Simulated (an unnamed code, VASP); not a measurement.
# One calculation of Al2O3, two programs

Contents of INCAR:

```
SYSTEM = Al2O3
  PREC = Accurate
  ENCUT = 910
  EDIFF = 1E-7
  ISMEAR = -1
  SIGMA = 0.05
  LREAL = .False.
  LASPH = .True.
  NELM = 120
  ALGO = Normal
  ISIF = 3
  LWAVE = .False.
  LCHARG = .False.
  GGA = PS
  IBRION = 2
  NSW = 60
  EDIFFG = -0.01
  GGA_COMPAT = .False.
  NELMIN = 4
```

File KPOINTS:

```
Automatic mesh
0
Gamma
  11 11 3
  0 0 0
```

Contents of POSCAR:

```
Al2O3
1.0
    2.8843249483      0.0000000000      0.0000000000
   -1.4421624742      2.4978986780      0.0000000000
    0.0000000000      0.0000000000      9.3367544600
Al O
2 3
Direct
    0.0000000000      0.0000000000      0.8500076700
    0.0000000000      0.0000000000      0.1499923300
    0.3333333333      0.6666666667      0.7776830800
    0.6666666667      0.3333333333      0.0000000000
    0.3333333333      0.6666666667      0.2223169200
```

The input input.yaml:

```yaml
crystal:
  lattice:
    - [2.8843249483, 0.0, 0.0]
    - [-1.4421624742, 2.497898678, 0.0]
    - [0.0, 0.0, 9.33675446]
  atoms:
    - { symbol: Al, position: [0.0, 0.0, 0.85000767] }
    - { symbol: Al, position: [0.0, 0.0, 0.14999233] }
    - { symbol: O, position: [0.3333333333, 0.6666666667, 0.77768308] }
    - { symbol: O, position: [0.6666666667, 0.3333333333, 0.0] }
    - { symbol: O, position: [0.3333333333, 0.6666666667, 0.22231692] }
hamiltonian:
  xc: pbesol
  pseudopotentials: { kind: paw }
kpoints:
  mp_grid: { grid: [11, 11, 3] }
scf:
  occupations: { method: fermi_dirac, width: 0.05 }
output:
  forces: true
  stress: true
  eigenvalues: true
  write_density: true
  write_potential: true
  elf: true
  volumetric_format: npy
relax:
  f_tol: 0.01
  max_steps: 40
  cell: { stress_tol: 0.05 }
```

Alike in both runs: task relaxation of cell and atoms; functional PBEsol; k mesh 11 × 11 × 3; occupations fermi-dirac, width 0.05 eV; no spin polarisation.

|  | VASP | unnamed code |
| --- | --- | --- |
| version | VASP 6.6.1 | unnamed code |
| potentials or method | VASP PAW PBE potentials, release 64 (Al, O_h) | unnamed-code PAW |
| plane-wave cutoff (eV) | 910 | 420 |
| valence electrons in the cell | 24 | 24 |

|  | VASP | unnamed code | unnamed code less VASP |
| --- | --- | --- | --- |
| gap on the k mesh at the Fermi level, each at its own relaxed structure (eV) | 4.74 | 4.93 | +0.183 |
| relaxed volume (Å³/atom) | 11.24 | 13.25 | +2.007 |
| relaxed cell length with the largest relative difference (Å) | 7.917 | 9.337 | +1.4204 |

VASP's potentials were made for PBE, not for PBEsol. One of these differences is far larger than is usual between the two programs; its cause wasn't traced.

Noted on VASP's run: the cutoff is short for stress, so the pressure is rough; the volume moved by over 15 %. Noted on the unnamed code's run: odd divisions of the mesh miss points on the zone boundary, where band edges often lie, so the gap on the mesh can be too wide; the plane-wave basis is chosen anew once the cell has moved, so the energies of steps on either side of that aren't comparable.

Run times:

|  | VASP | unnamed code |
| --- | --- | --- |
| wall time | not given | 23 s |
| run on | 1 core | 1 thread |
| processor | Intel Xeon Platinum 8259CL (Skylake/Cascade Lake) | Intel Xeon at 2.3 GHz |
| launch command | `mpirun -np 1 vasp_std > vasp.out` | `dft run input.yaml --threads 1 --pin off --max-ram 3584MiB --backend cpu --events-out ev --progress --plain --runs-dir out` |

Each time is that of a single run on a host shared with other jobs, which can slow it. The unnamed code's time covers its whole relaxation, of 8 steps. The unnamed code was a development build. These times show the scale of the cost.
